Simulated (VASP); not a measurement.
# P: single point with LDA

Crystal: P.

```
P
1.0
    -1.15196    1.15196    1.15196
     1.15196   -1.15196    1.15196
     1.15196    1.15196   -1.15196
P
1
Direct
  0.00000 0.00000 0.00000
```

This isn't the form of P at room conditions, which is orthorhombic.

```json
{
  "Program": "VASP 6.6.1",
  "Task": "single point",
  "Functional": "LDA",
  "Potentials or basis": "VASP PAW LDA potentials, release 64 (P)",
  "Cutoff": "500 eV",
  "k mesh": "17 × 17 × 17",
  "Occupations": "fermi-dirac, width 0.05 eV",
  "Spin": "no spin polarisation"
}
```

```
Pressure               : 431.7 GPa
Band gap on the k mesh : zero (an odd number of electrons rules out a gap without spin polarisation)
```

Levels at points of the mesh, in eV from the Fermi level:
| k point | band 1 | band 2 | band 3 | band 4 | band 5 | band 6 | band 7 | band 8 |
| --- | --- | --- | --- | --- | --- | --- | --- | --- |
| (0.00, 0.00, 0.00) | -28.20 | 15.05 | 15.05 | 15.05 | 20.81 | 20.81 | 20.81 | 21.83 |

Run time: 7 s on 1 thread of Intel(R) Xeon(R) Processor (Emerald Rapids) (shared host), peak memory 0.11 GiB.

Caveat: the cell stands under pressure; an odd number of electrons without spin polarisation forces a metal; a magnetic or distorted state may lie lower.
